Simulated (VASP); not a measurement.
## NbC7: single point with PBE

Crystal: NbC7.

```
Nb C
1.0
     0.00000    3.66917    3.66917
     3.66917    0.00000    3.66917
     3.66917    3.66917    0.00000
Nb C
1 7
Direct
  0.50000 0.50000 0.50000
  0.78807 0.21193 0.21193
  0.21193 0.78807 0.78807
  0.21193 0.78807 0.21193
  0.78807 0.21193 0.78807
  0.21193 0.21193 0.78807
  0.78807 0.78807 0.21193
  0.00000 0.00000 0.00000
```

The cell was generated, and may not be a known phase.

- Program: VASP 6.6.1
- Task: single point
- Functional: PBE
- Potentials or basis: VASP PAW PBE potentials, release 64 (Nb_sv, C)
- Cutoff: 600 eV
- k mesh: 4 × 4 × 4
- Occupations: gaussian, width 0.2 eV
- Spin: no spin polarisation
- Dipole correction: no
- Further INCAR settings: ALGO = Normal; EDIFF = 1e-06; NBANDS = 30

| Property | Result |
| --- | --- |
| Pressure | -0.3 GPa |
| Largest force | 0.044 eV/Å |
| Band gap on the k mesh | zero (an odd number of electrons rules out a gap without spin polarisation) |

Forces on the atoms (eV/Å):
```
Nb   0.000  0.000  0.000
C    0.044  0.000  0.000
C   -0.044  0.000  0.000
C    0.000  0.044  0.000
C    0.000 -0.044  0.000
C    0.000  0.000  0.044
C    0.000  0.000 -0.044
C    0.000  0.000  0.000
```

Levels at points of the mesh, in eV from the Fermi level:
```
           k point  band 16  band 17  band 18  band 19  band 20  band 21  band 22  band 23  band 24  band 25
(0.00, 0.00, 0.00)    -4.26    -4.26    -0.75    -0.75     1.02     1.02     1.02     1.19     1.19     1.19
(0.50, 0.00, 0.00)    -3.31    -3.30    -2.11    -2.11    -2.10     1.26     1.26     1.69     1.84     1.84
(0.50, 0.50, 0.00)    -2.57    -2.57    -0.92    -0.92    -0.80    -0.18    -0.01     0.25     0.26     0.26
```

Wall time 46 s on 1 thread of Intel Xeon 8481C (shared host), peak memory 0.25 GiB.

Caveat: the k points lie up to 0.37 Å⁻¹ apart, too coarse for converged energies and pressures of a metal; an odd number of electrons without spin polarisation forces a metal; a magnetic or distorted state may lie lower.
